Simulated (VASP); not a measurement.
A run of VASP 6.6.1 is set up as follows.

The input INCAR:

```
SYSTEM = B
PREC = Accurate
ENCUT = 500
EDIFF = 1E-6
ISMEAR = -1
SIGMA = 0.08
LREAL = .False.
LASPH = .True.
NELM = 120
ALGO = Normal
ISIF = 2
LWAVE = .False.
LCHARG = .False.
GGA = PS
NBANDS = 8
GGA_COMPAT = .False.
```

The input KPOINTS:

```
regular mesh
0
Gamma
  16 16 16
  0 0 0
```

Contents of POSCAR:

```
B
1.0
    0.0000000000      1.4324167111      1.4324167111
    1.4324167111      0.0000000000      1.4324167111
    1.4324167111      1.4324167111      0.0000000000
B
1
Direct
    0.0000000000      0.0000000000      0.0000000000
```

Potentials or basis: VASP PAW PBE potentials, release 64 (B).

Launch:

```bash
$ cat potpaw_PBE.64/B/POTCAR > POTCAR
$ mpirun -np 1 vasp_std > vasp.out
```

(1) What does it give for the pressure?

## Answers

(1) -2.5 GPa.

Caveat: the PAW data sets were made with another functional, which shifts forces and pressure a little.

Cost: the PBEsol single point behind this took 5.4 s on one MPI rank of Intel Xeon 8259CL. The host was shared with other jobs, which can slow a run.
